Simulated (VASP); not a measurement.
# MgB2 (P6/mmm) in VASP: single point with PBE

Aim: the single point of MgB2 with PBE.

All numbers are computed with VASP 6.6.1; they aren't measurements. Logs are shortened: lines on timing, memory, paths and dates and some standing lists are left out, and cuts for length are marked.

## (1) The cell of the first run

It takes space group P6/mmm (No. 191, hexagonal). The conventional cell has a = 3.085 Å, b = 3.085 Å, c = 3.523 Å, α = 90.00°, β = 90.00°, γ = 120.00°. Mg (site symmetry 6/mmm) has 12 B at 2.51 Å and 6 Mg at 3.08 Å within 3.3 Å. Within 2.4 Å of B (site symmetry -6m2) lie 3 B at 1.78 Å.

## (2) Single point, PBE

Contents of INCAR:

```
PREC     = Accurate       # precision mode
ENCUT    = 600            # plane-wave cutoff, eV
EDIFF    = 1E-6           # SCF threshold, eV
ISMEAR   = 1              # smearing method
SIGMA    = 0.1            # smearing width, eV
LREAL    = F              # projectors in reciprocal space
LASPH    = T              # aspherical terms in the spheres
NELM     = 120            # most SCF steps
ALGO     = Normal         # electronic algorithm
ISIF     = 2              # what is computed and relaxed
LWAVE    = F              # write WAVECAR
LCHARG   = F              # write CHGCAR
GGA      = PE             # functional
NBANDS   = 11             # bands
GGA_COMPAT= F
```

Contents of KPOINTS:

```
regular mesh
0
Gamma
  9 9 7
```

Contents of POSCAR:

```
MgB2
1.0
    3.0850000000      0.0000000000      0.0000000000
   -1.5425000000      2.6716880000      0.0000000000
    0.0000000000      0.0000000000      3.5230000000
Mg B
1 2
Direct
    0.0000000000      0.0000000000      0.0000000000
    0.3333330000      0.6666670000      0.5000000000
    0.6666670000      0.3333330000      0.5000000000
```

Potentials or basis: VASP PAW PBE potentials, release 64 (Mg, B).

Command:

```console
> cat potpaw_PBE.64/Mg/POTCAR potpaw_PBE.64/B/POTCAR > POTCAR
> mpirun -np 1 vasp_std > vasp.out
```

OUTCAR:

```text
PREC = Accurate
   ENCUT = 600
   EDIFF = 1E-6
   ISMEAR = 1
   LREAL = F
   LASPH = T
   NELM = 120
   ISIF = 2
   GGA = PE

 ion  position               nearest neighbor table
   1  0.000  0.000  0.000-   2 2.51   3 2.51   2 2.51   3 2.51   2 2.51   2 2.51   3 2.51   3 2.51
                             3 2.51   3 2.51   2 2.51   2 2.51
   2  0.333  0.667  0.500-   3 1.78   3 1.78   3 1.78   1 2.51   1 2.51   1 2.51   1 2.51   1 2.51
                             1 2.51
   3  0.667  0.333  0.500-   2 1.78   2 1.78   2 1.78   1 2.51   1 2.51   1 2.51   1 2.51   1 2.51
                             1 2.51

  LATTYP: Found a hexagonal cell.
 ALAT       =     3.0850000000
 C/A-ratio  =     1.1419773096

  Lattice vectors:

 A1 = (   3.0850000000,   0.0000000000,   0.0000000000)
 A2 = (  -1.5425000000,   2.6716880000,   0.0000000000)
 A3 = (   0.0000000000,   0.0000000000,   3.5230000000)

Analysis of symmetry for initial positions (statically):
=====================================================================
 Subroutine PRICEL returns:
 Original cell was already a primitive cell.

 Routine SETGRP: Setting up the symmetry group for a
 hexagonal supercell.

 Subroutine GETGRP returns: Found 24 space group operations
 (whereof 24 operations were pure point group operations)
 out of a pool of 24 trial point group operations.

The static configuration has the point symmetry D_6h.

Analysis of symmetry for dynamics (positions and initial velocities):
=====================================================================
 Subroutine PRICEL returns:
 Original cell was already a primitive cell.

 Routine SETGRP: Setting up the symmetry group for a
 hexagonal supercell.

 Subroutine GETGRP returns: Found 24 space group operations
 (whereof 24 operations were pure point group operations)
 out of a pool of 24 trial point group operations.

The dynamic configuration has the point symmetry D_6h.

 Subroutine INISYM returns: Found 24 space group operations
 (whereof 24 operations are pure point group operations),
 and found     1 'primitive' translations

----------------------------------------------------------------------------------------

                                     Primitive cell

  volume of cell :      29.0371

  direct lattice vectors                    reciprocal lattice vectors
     3.085000000  0.000000000  0.000000000     0.324149109  0.187147601  0.000000000
    -1.542500000  2.671688000  0.000000000     0.000000000  0.374295202  0.000000000
     0.000000000  0.000000000  3.523000000     0.000000000  0.000000000  0.283848992

  length of vectors
     3.085000000  3.084999679  3.523000000     0.374295163  0.374295202  0.283848992

  position of ions in fractional coordinates (direct lattice)
     0.000000000  0.000000000  0.000000000
     0.333333000  0.666667000  0.500000000
     0.666667000  0.333333000  0.500000000

  ion indices of the primitive-cell ions
   primitive index   ion index
                 1           1
                 2           2
                 3           3

----------------------------------------------------------------------------------------

 KPOINTS: regular mesh

Automatic generation of k-mesh.
 Grid dimensions read from file:
 generate k-points for:    9    9    7

 Generating k-lattice:

  Cartesian coordinates                     Fractional coordinates (reciprocal lattice)
     0.036016568  0.020794178  0.000000000     0.111111111  0.000000000  0.000000000
     0.000000000  0.041588356  0.000000000     0.000000000  0.111111111  0.000000000
     0.000000000  0.000000000  0.040549856     0.000000000  0.000000000  0.142857143

  Length of vectors
     0.041588351  0.041588356  0.040549856

  Shift w.r.t. Gamma in fractional coordinates (k-lattice)
     0.000000000  0.000000000  0.000000000

 Subroutine IBZKPT returns following result:
 ===========================================

 Found     48 irreducible k-points:

 Following reciprocal coordinates:
            Coordinates               Weight
  0.000000  0.000000  0.000000      1.000000
  0.111111 -0.000000  0.000000      6.000000
  0.222222  0.000000  0.000000      6.000000
  0.333333  0.000000  0.000000      6.000000
  0.444444  0.000000  0.000000      6.000000
  0.111111  0.111111  0.000000      6.000000
[... 16 lines left out ...]
  0.333333  0.222222  0.142857     24.000000
  0.333333  0.333333  0.142857      4.000000
 [... further k-points ...]
   k-points           NKPTS =     48   k-points in BZ     NKDIM =     48   number of bands    NBANDS=     11
   number of dos      NEDOS =    301   number of ions     NIONS =      3
   total plane-waves  NPLWV =  21952
   dimension x,y,z NGX =    28 NGY =   28 NGZ =   28
   dimension x,y,z NGXF=    56 NGYF=   56 NGZF=   56
   ions per type =               1   2
   NGX,Y,Z   is equivalent  to a cutoff of  15.09, 15.09, 13.21 a.u.
   NGXF,Y,Z  is equivalent  to a cutoff of  30.18, 30.18, 26.43 a.u.
 SYSTEM =  unknown system
   PREC   = accura    normal or accurate (medium, high low for compatibility)
   ISTART =      0    job   : 0-new  1-cont  2-samecut
   ICHARG =      2    charge: 1-file 2-atom 10-const
   ISPIN  =      1    spin polarized calculation?
   LNONCOLLINEAR =      F non collinear calculations
   LSORBIT =      F    spin-orbit coupling
   LASPH  =      T    aspherical Exc in radial PAW
   ENCUT  =  600.0 eV  44.10 Ry    6.64 a.u.   6.16  6.16  7.04*2*pi/ulx,y,z
   NELM   =    120;   NELMIN=  2; NELMDL= -5     # of ELM steps
   EDIFF  = 0.1E-05   stopping-criterion for ELM
   LREAL  =      F    real-space projection
   EDIFFG = 0.1E-04   stopping-criterion for IOM
   NSW    =      0    number of steps for IOM
   IBRION =     -1    ionic relax: 0-MD 1-quasi-New 2-CG
   NFREE  =      0    steps in history (QN), initial steepest desc. (CG)
   ISIF   =      2    stress and relaxation
   ISYM   =      2    0-nonsym 1-usesym 2-fastsym
   POTIM  = 0.5000    time-step for ionic-motion
   TEBEG  =    0.0;   TEEND  =   0.0 temperature during run
   PSTRESS=    0.0 pullay stress
   NELECT =       8.0000    total number of electrons
   NUPDOWN=      -1.0000    fix difference up-down
   EMIN   =  10.00;   EMAX   =-10.00  energy-range for DOS
   EFERMI =   0.00;   METHOD = LEGACY
   ISMEAR =     1;   SIGMA  =   0.10  broadening in eV -4-tet -1-fermi 0-gaus
   EFERMI_NEDOS =   21; number of points for ismear=-14 and -15
   IALGO  =     38    algorithm
   IMIX   =      4    mixing-type and parameters
     AMIX     =   0.40;   BMIX     =  1.00
     AMIX_MAG =   1.60;   BMIX_MAG =  1.00
  volume/ion in A,a.u.               =       9.68        65.32
  Fermi-wavevector in a.u.,A,eV,Ry     =   1.065255  2.013040 15.439463  1.134769
  Thomas-Fermi vector in A             =   2.200801
   LORBIT       =      0    0 simple, 1 ext, 2 COOP (PROOUT), +10 PAW based schemes
   GGA     = PE    functional components
   LHFCALC =     F    Hartree Fock is set to
   AEXX    =    0.0000 exact exchange contribution
   IVDW    =     0    specifies the selected vdW correction
   LEPSILON=     F    determine dielectric tensor
   LRPA    =     F    only Hartree local field effects (RPA)
 non-spin polarized calculation
 Methfessel and Paxton  Order N= 1 SIGMA  =   0.10
  energy-cutoff  :      600.00
  volume of cell :       29.04
 maximum number of plane-waves:       986
 NGX is ok and might be reduce to    28

 number of electron       8.0000000 magnetization

 Free energy of the ion-electron system (eV)
  ---------------------------------------------------
  ext. energy  EPLUGINS =         0.00000000
  ---------------------------------------------------
  free energy    TOTEN  =       -15.32624908 eV

  energy without entropy =      -15.32584574  energy(sigma->0) =      -15.32611463

 E-fermi :   5.2743     XC(G=0): -10.9091

 val. band max:        5.2404222034   @ k =   0.4444   0.1111   0.2857
 cond. band min:       5.3753924540   @ k =   0.1111  -0.0000   0.2857
 fundamental gap:      0.1349702505
 Fermi energy:         5.2742906020

 k-point     1 :       0.0000    0.0000    0.0000
  band No.  band energies     occupation
      1      -7.1429      2.00000
      2       2.3338      2.00000
      3       5.6373     -0.00000
      4       5.6373     -0.00000
      5       6.9147     -0.00000
      6      11.5724      0.00000
      7      11.5724      0.00000
      8      13.3426      0.00000
      9      15.2015      0.00000
     10      17.9215      0.00000
     11      21.3978      0.00000

 k-point     2 :       0.1111   -0.0000    0.0000
  band No.  band energies     occupation
      1      -6.9288      2.00000
      2       2.5427      2.00000
      3       4.6053      2.00000
      4       5.1644      2.06517
      5       7.1091     -0.00000
      6      11.3809      0.00000
      7      12.4768      0.00000
      8      13.8225      0.00000
      9      14.4583      0.00000
     10      18.9542      0.00000
     11      20.4703      0.00000

 k-point     3 :       0.2222    0.0000    0.0000
  band No.  band energies     occupation
      1      -6.2909      2.00000
      2       2.4672      2.00000
      3       3.1601      2.00000
      4       4.2837      2.00000
      5       7.6894      0.00000
      6      10.7529      0.00000
      7      12.6257      0.00000
      8      14.5380      0.00000
      9      14.6134      0.00000
     10      19.4397      0.00000
     11      19.5232      0.00000
[... 267 lines left out ...]
 k-point    23 :       0.3333    0.2222    0.1429
  band No.  band energies     occupation
      1      -3.1128      2.00000
      2      -1.2846      2.00000
      3       0.6940      2.00000
      4       4.8567      2.00000
      5       7.1299     -0.00000
      6      11.9393      0.00000
      7      12.3722      0.00000
      8      12.9977      0.00000
      9      14.9018      0.00000
     10      17.6260      0.00000
     11      18.8317      0.00000

 k-point    24 :       0.3333    0.3333    0.1429
  band No.  band energies     occupation
      1      -1.8610      2.00000
      2      -1.8610      2.00000
      3      -0.4575      2.00000
      4       6.0319     -0.00000
      5       6.0319     -0.00000
      6      11.9085      0.00000
      7      12.8056      0.00000
      8      12.8056      0.00000
      9      15.9096      0.00000
     10      17.7796      0.00000
     11      17.7796      0.00000

 [... further k-points ...]

------------------------ aborting loop because EDIFF is reached ----------------------------------------

  FORCE on cell =-STRESS in cart. coord.  units (eV):
  Direction    XX          YY          ZZ          XY          YZ          ZX
  --------------------------------------------------------------------------------------
  -------------------------------------------------------------------------------------
  Total       -0.3597735     -0.3597734      0.0480250      0.0000000     -0.0000000      0.0000000
  in kB      -19.8511762    -19.8511707      2.6498684      0.0000000     -0.0000000      0.0000000
  external PRESSURE =     -12.3508262 kB  Pullay stress =       0.0000000 kB

 VOLUME and BASIS-vectors are now :
 -----------------------------------------------------------------------------
  energy-cutoff  :      600.00
  volume of cell :       29.04
      direct lattice vectors                 reciprocal lattice vectors
     3.085000000  0.000000000  0.000000000     0.324149109  0.187147601  0.000000000
    -1.542500000  2.671688000  0.000000000     0.000000000  0.374295202  0.000000000
     0.000000000  0.000000000  3.523000000     0.000000000  0.000000000  0.283848992

 POSITION                                       TOTAL-FORCE (eV/Angst)
 -----------------------------------------------------------------------------------
      0.00000      0.00000      0.00000        -0.000000      0.000000      0.000000
     -0.00000      1.78113      1.76150         0.000000      0.000000      0.000000
      1.54250      0.89056      1.76150         0.000000      0.000000      0.000000
 -----------------------------------------------------------------------------------
    total drift:                                0.000000     -0.000000      0.000000

  FREE ENERGIE OF THE ION-ELECTRON SYSTEM (eV)
  ---------------------------------------------------
  free  energy   TOTEN  =       -15.3262490774 eV

  energy  without entropy=      -15.3258457416  energy(sigma->0) =      -15.32611463
```

Wall time 12 s (1 thread of Intel Xeon 8481C, shared host); peak memory 0.17 GiB.

What came out:

* Free energy: -15.3262 eV
* Pressure: -1.2 GPa
* Band gap on the k mesh: zero (bands 4 and 5 overlap by 3.66 eV)

Stress tensor (GPa, compression positive):
```
-1.99  0.00  0.00
 0.00 -1.99  0.00
 0.00  0.00  0.26
```

Levels at points of the mesh, in eV from the Fermi level:
```csv
k point,band 1,band 2,band 3,band 4,band 5,band 6,band 7,band 8
"(0.00, 0.00, 0.00)",-12.42,-2.94,0.36,0.36,1.64,6.30,6.30,8.07
```

The gap in the log of VASP goes by the Fermi energy; the results here count the filled bands.